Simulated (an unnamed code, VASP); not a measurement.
## One calculation of ZnS, two programs

```xyz
2
Lattice="0.0000 2.6484 2.6484 2.6484 0.0000 2.6484 2.6484 2.6484 0.0000" Properties=species:S:1:pos:R:3 pbc="T T T"
Zn    0.0000    0.0000    0.0000
S     3.9726    3.9726    3.9726
```

Alike in both runs: functional LDA; k mesh 8 × 8 × 8; occupations gaussian, width 0.02 eV; no spin polarisation.

The unnamed code relaxed the structure, and its values are those at the end. VASP's run is a single point on that final structure, the one shown.

|  | VASP | unnamed code |
| --- | --- | --- |
| version | VASP 6.6.1 | unnamed code |
| potentials or method | VASP PAW LDA potentials, release 64 (Zn, S), cutoff 520 eV | scalar-relativistic, plane waves, PAW |
| valence electrons in the cell | 18 | 18 |

|  | VASP | unnamed code | unnamed code less VASP |
| --- | --- | --- | --- |
| gap on the k mesh at the Fermi level (eV) | 2.16 | 2.12 | -0.041 |
| least direct gap on the mesh (eV) | 2.16 | 2.12 | -0.041 |
| pressure (GPa) | 0.3 | 0.0 | -0.27 |

LDA's correlation is that of Perdew and Zunger in VASP and of Perdew and Wang (1992) in the unnamed code.

Run times:

|  | unnamed code | VASP |
| --- | --- | --- |
| wall time | 2.2 s | not given |
| run on | 4 threads | 1 core |
| processor | Intel Xeon 6975P-C (Granite Rapids) | Intel Xeon 6975P-C (Granite Rapids) |
| launch command | `dft run input.yaml --threads 4 --pin off --max-ram 10240MiB --backend cpu --events-out ev --progress --plain --runs-dir out` | `mpirun -np 1 vasp_std > vasp.out` |

Each time is that of a single run on a host shared with other jobs, which can slow it. The unnamed code's time covers its whole relaxation, of 5 steps. The unnamed code was a development build.
